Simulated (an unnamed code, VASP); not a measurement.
**Two plane-wave programs on AlGaN2**

Contents of INCAR:

```
SYSTEM = AlGaN2
  PREC = Accurate
  ENCUT = 600
  EDIFF = 1E-6
  ISMEAR = 0
  SIGMA = 0.05
  LREAL = .FALSE.
  LASPH = .TRUE.
  NELM = 120
  ALGO = Normal
  ISIF = 2
  LWAVE = .FALSE.
  LCHARG = .FALSE.
  GGA = CA
  NBANDS = 51
  GGA_COMPAT = .FALSE.
```

KPOINTS

```
Automatic mesh
0
G
  7 7 2
  0 0 0
```

POSCAR

```
AlGaN2
1.0
   -3.1152864692      0.0000000000      0.0000000000
    0.0000000000     -3.1152864692      0.0000000000
    0.0000000000     -1.2461145877     13.1529905387
Al Ga N
3 3 6
Direct
    0.5000000000      0.4506533333      0.1233666667
    0.5000000000      0.3173200000      0.4567000000
    0.5000000000      0.1839866667      0.7900333333
    1.0000000000      0.8839866667      0.2900333333
    1.0000000000      0.7506533333      0.6233666667
    1.0000000000      0.6173200000      0.9567000000
    0.5000000000      0.9186464900      0.2033837749
    0.5000000000      0.7853131567      0.5367171082
    0.5000000000      0.6519798234      0.8700504416
    0.0000000000      0.4826601766      0.0433495584
    0.0000000000      0.3493268433      0.3766828918
    0.0000000000      0.2159935100      0.7100162251
```

Input for the unnamed code:

```yaml
crystal:
  lattice:
    - [-3.1152864692, 0.0, 0.0]
    - [0.0, -3.1152864692, 0.0]
    - [0.0, -1.2461145877, 13.1529905387]
  atoms:
    - { symbol: Al, position: [0.5, 0.4506533333, 0.1233666667] }
    - { symbol: Al, position: [0.5, 0.31732, 0.4567] }
    - { symbol: Al, position: [0.5, 0.1839866667, 0.7900333333] }
    - { symbol: Ga, position: [1.0, 0.8839866667, 0.2900333333] }
    - { symbol: Ga, position: [1.0, 0.7506533333, 0.6233666667] }
    - { symbol: Ga, position: [1.0, 0.61732, 0.9567] }
    - { symbol: "N", position: [0.5, 0.91864649, 0.2033837749] }
    - { symbol: "N", position: [0.5, 0.7853131567, 0.5367171082] }
    - { symbol: "N", position: [0.5, 0.6519798234, 0.8700504416] }
    - { symbol: "N", position: [0.0, 0.4826601766, 0.0433495584] }
    - { symbol: "N", position: [0.0, 0.3493268433, 0.3766828918] }
    - { symbol: "N", position: [0.0, 0.21599351, 0.7100162251] }
basis:
  ecutwfc: 420
kpoints:
  mp_grid: { grid: [7, 7, 2] }
hamiltonian:
  xc: lda
scf:
  occupations: { method: gaussian, width: 0.05 }
output:
  forces: true
  stress: true
  eigenvalues: true
```

Alike in both runs: task single point; functional LDA; k mesh 7 × 7 × 2; occupations gaussian, width 0.05 eV; no spin polarisation.

|  | VASP | unnamed code |
| --- | --- | --- |
| version | VASP 6.6.1 | unnamed code |
| potentials or method | VASP PAW LDA potentials, release 64 (Al, Ga_d, N) | scalar-relativistic, plane waves, PAW |
| plane-wave cutoff (eV) | 600 | 420 |
| valence electrons in the cell | 78 | 78 |

```csv
,VASP,unnamed code,unnamed code less VASP
gap on the k mesh at the Fermi level (eV),2.76,2.72,-0.037
least direct gap on the mesh (eV),2.76,2.72,-0.037
rms of the force components (eV/Å),19.764,17.932,-1.8324
```

LDA's correlation is that of Perdew and Zunger in VASP and of Perdew and Wang (1992) in the unnamed code. Atom by atom the forces differ by 1.833 eV/Å (rms over components).

How long it took:

|  | unnamed code | VASP |
| --- | --- | --- |
| wall time | 21 s | not given |
| run on | 2 threads | 1 core |
| processor | Intel Xeon at 2.5 GHz (Skylake/Cascade Lake) | virtual AMD Turin |
| launch command | `dft run input.yaml --threads 2 --pin off --max-ram 5120MiB --backend cpu --events-out ev --progress --plain --runs-dir out` | `mpirun -np 1 vasp_std > vasp.out` |

Each time is that of a single run on a host shared with other jobs, which can slow it. A run may also have computed things that aren't shown. The unnamed code was a development build. These times show the scale of the cost.
